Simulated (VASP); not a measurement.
Set up this calculation in VASP 6.6.1, as the native input.

```yaml
Task: single point
Functional: PBE
Potentials_or_basis: VASP PAW PBE potentials, release 64 (Y_sv)
Cutoff: 520 eV
k_mesh: 18 × 18 × 18
Occupations: gaussian, width 0.1 eV
Spin: no spin polarisation
Dipole_correction: no
Further_INCAR_settings: ALGO = Fast; EDIFF = 1e-06; NBANDS = 12
```

The structure of Y lies in POSCAR:

```
Y
1.0
    3.4215410564      0.0000000000      0.0000000000
   -1.7107705282      2.9631414749      0.0000000000
    0.0000000000      0.0000000000      3.3314831343
Y
1
Direct
    0.0000000000      0.0000000000      0.0000000000
```

The cell was generated, and may not be a known phase.

The input as run:

INCAR

```
ALGO = Fast
EDIFF = 1E-6
ENCUT = 520
GGA = PE
ISIF = 2
ISMEAR = 0
LASPH = T
LCHARG = F
LREAL = F
LWAVE = F
NBANDS = 12
NELM = 80
PREC = Accurate
SIGMA = 0.1
```

KPOINTS

```
k-points
0
Gamma
  18 18 18
```

Potentials or basis: VASP PAW PBE potentials, release 64 (Y_sv).

Command:

```bash
$ cat potpaw_PBE.64/Y_sv/POTCAR > POTCAR
$ mpirun -np 1 vasp_std > vasp.out
```

Results of the run:

| Quantity | Value |
| --- | --- |
| Pressure | -0.1 GPa |
| Band gap on the k mesh | zero (an odd number of electrons rules out a gap without spin polarisation) |

It took 81 s on 1 thread of Intel(R) Xeon(R) 6975P-C (Granite Rapids), on a shared host, peak memory 0.29 GiB.
